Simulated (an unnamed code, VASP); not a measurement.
# Cs2CdSi: VASP beside the unnamed code

```
CELL_PARAMETERS angstrom
7.13224 0.00000 0.00000
0.00000 7.13224 0.00000
0.00000 0.00000 3.57035
ATOMIC_POSITIONS crystal
Cs 0.00000 0.50000 0.50000
Cs 0.50000 0.00000 0.50000
Cd 0.50000 0.50000 0.50000
Si 0.00000 0.00000 0.00000
```

Alike in both runs: functional PBE; k mesh 4 × 4 × 6; occupations gaussian, width 0.1 eV; no spin polarisation.

The unnamed code relaxed the structure, and its values are those at the end. VASP's run is a single point on that final structure, the one shown.

|  | VASP | unnamed code |
| --- | --- | --- |
| version | VASP 6.6.1 | unnamed code |
| potentials or method | VASP PAW PBE potentials, release 64 (Cs_sv, Cd, Si) | scalar-relativistic, plane waves, PAW |
| plane-wave cutoff (eV) | 520 | 420 |
| valence electrons in the cell | 34 | 42 |

```tsv
	VASP	unnamed code	unnamed code less VASP
gap on the k mesh at the Fermi level (eV)	none	none	-
pressure (GPa)	0.2	0.2	-0.03
```

A gap of «none» marks a metal or a gap that the smearing closes. With one functional, cell and mesh, what is left measures potentials, basis and numerics. VASP's potentials hold 34 valence electrons a cell and the unnamed code's 42, so a difference there can come from the potentials and not from the codes.

Spin-orbit coupling is off throughout.

How long it took:

- unnamed code: 14 s of wall time on 1 thread of an Arm Neoverse V2, started by `dft run input.yaml --threads 1 --pin off --max-ram 2048MiB --backend cpu --events-out ev --progress --plain --runs-dir out`.

Each run was timed once on a shared host, so it is rough. The unnamed code's time covers its whole relaxation, of 2 steps. The unnamed code was a development build. These times show the scale of the cost.
